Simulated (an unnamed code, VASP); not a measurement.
## Ti in VASP and in the unnamed code

The input INCAR:

```
SYSTEM = Ti
ALGO     = Fast           ! electronic algorithm
EDIFF    = 1E-6           ! SCF threshold, eV
ENCUT    = 520            ! plane-wave cutoff, eV
GGA      = PS             ! functional
ISIF     = 2              ! what is computed and relaxed
ISMEAR   = 0              ! smearing method
LASPH    = .TRUE.         ! aspherical terms in the spheres
LCHARG   = .FALSE.        ! write CHGCAR
LREAL    = .FALSE.        ! projectors in reciprocal space
LWAVE    = .FALSE.        ! write WAVECAR
NBANDS   = 12             ! bands
NELM     = 100            ! most SCF steps
PREC     = Accurate       ! precision mode
SIGMA    = 0.15           ! smearing width, eV
```

KPOINTS

```
k-points
0
G
  20 20 20
  0 0 0
```

The input POSCAR:

```
Ti
1.0
   -1.6410000000      1.6410000000      1.5917700000
    1.6410000000     -1.6410000000      1.5917700000
    1.6410000000      1.6410000000     -1.5917700000
Ti
1
Direct
    0.0000000000      0.0000000000      0.0000000000
```

Input for the unnamed code:

```yaml
crystal:
  lattice:
    - [-1.641, 1.641, 1.59177]
    - [1.641, -1.641, 1.59177]
    - [1.641, 1.641, -1.59177]
  atoms:
    - { symbol: Ti, position: [0.0, 0.0, 0.0] }
basis:
  ecutwfc: 420
kpoints:
  mp_grid: { grid: [20, 20, 20] }
hamiltonian:
  xc: pbesol
scf:
  occupations: { method: gaussian, width: 0.15 }
output:
  forces: true
  stress: true
  eigenvalues: true
```

Change from the starting cell: strain +0.000 along x and y, -0.030 along z, atoms carried along.

Alike in both runs: task single point; functional PBEsol; k mesh 20 × 20 × 20; occupations gaussian, width 0.15 eV; no spin polarisation.

```csv
,VASP,unnamed code
version,VASP 6.6.1,unnamed code
potentials or method,"VASP PAW PBE potentials, release 64 (Ti_sv)","scalar-relativistic, plane waves, PAW"
plane-wave cutoff (eV),520,420
valence electrons in the cell,12,12
```

```csv
,VASP,unnamed code,unnamed code less VASP
gap on the k mesh at the Fermi level (eV),none,none,-
pressure (GPa),-4.0,-3.8,+0.30
"traceless stress, the component that is largest in VASP (GPa)",-0.58,-0.58,-0.001
```

VASP's potentials were made for PBE, not for PBEsol. A gap of «none» marks a metal or a gap that the smearing closes.

Time and hardware:

|  | VASP | unnamed code |
| --- | --- | --- |
| wall time | not given | 2 s |
| run on | 1 core | 1 thread |
| processor | Intel Xeon 6975P-C (Granite Rapids) | AMD EPYC 9R45 (Zen 5) |
| launch command | `mpirun -np 1 vasp_std > vasp.out` | `dft run input.yaml --threads 1 --pin off --max-ram 2560MiB --backend cpu --events-out ev --progress --plain --runs-dir out` |

Each run was timed once on a shared host, so it is rough. A time includes anything else that the run computed. The unnamed code was a development build.
